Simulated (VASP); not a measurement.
Write the native input for VASP 6.6.1 that does the following.

```yaml
Task: single point
Functional: LDA
Potentials_or_basis: VASP PAW LDA potentials, release 64 (Ga_d, As)
Cutoff: 400 eV
k_mesh: 12 × 12 × 1
Occupations: gaussian, width 0.02 eV
Spin: no spin polarisation
Dipole_correction: yes
Further_INCAR_settings: ALGO = Normal; EDIFF = 1e-06; NBANDS = 16; NELMDL = -8
```

The structure of GaAs lies in POSCAR:

```
GaAs
1.0
    3.7060000000      0.0000000000      0.0000000000
   -1.8530000000      3.2094901464      0.0000000000
    0.0000000000      0.0000000000     28.0000000000
Ga As
1 1
Direct
    0.3333333333      0.6666666667      0.5051071429
    0.6666666667      0.3333333333      0.4948928571
```

One way to write it, as run:

INCAR

```
ALGO = Normal ; DIPOL = 0.5 0.5 0.500
EDIFF = 1E-6 ; ENCUT = 400
GGA = CA ; GGA_COMPAT = False
IDIPOL = 3 ; ISIF = 2
ISMEAR = 0 ; LASPH = True
LCHARG = False ; LDIPOL = True
LREAL = False ; LWAVE = False
NBANDS = 16 ; NELM = 120
NELMDL = -8 ; PREC = Accurate
SIGMA = 0.02
```

KPOINTS

```
k-points
0
Gamma
  12 12 1
```

Potentials or basis: VASP PAW LDA potentials, release 64 (Ga_d, As).

The run is started by

```sh
$ cat potpaw_LDA.64/Ga_d/POTCAR potpaw_LDA.64/As/POTCAR > POTCAR
$ mpirun -np 1 vasp_std > vasp.out
```

Results of the run:

```
Largest force          : 0.771 eV/Å
Band gap on the k mesh : 2.06 eV
```

It took 95 s on 1 thread of Intel Xeon 8481C, with other jobs on the host, peak memory 0.29 GiB.
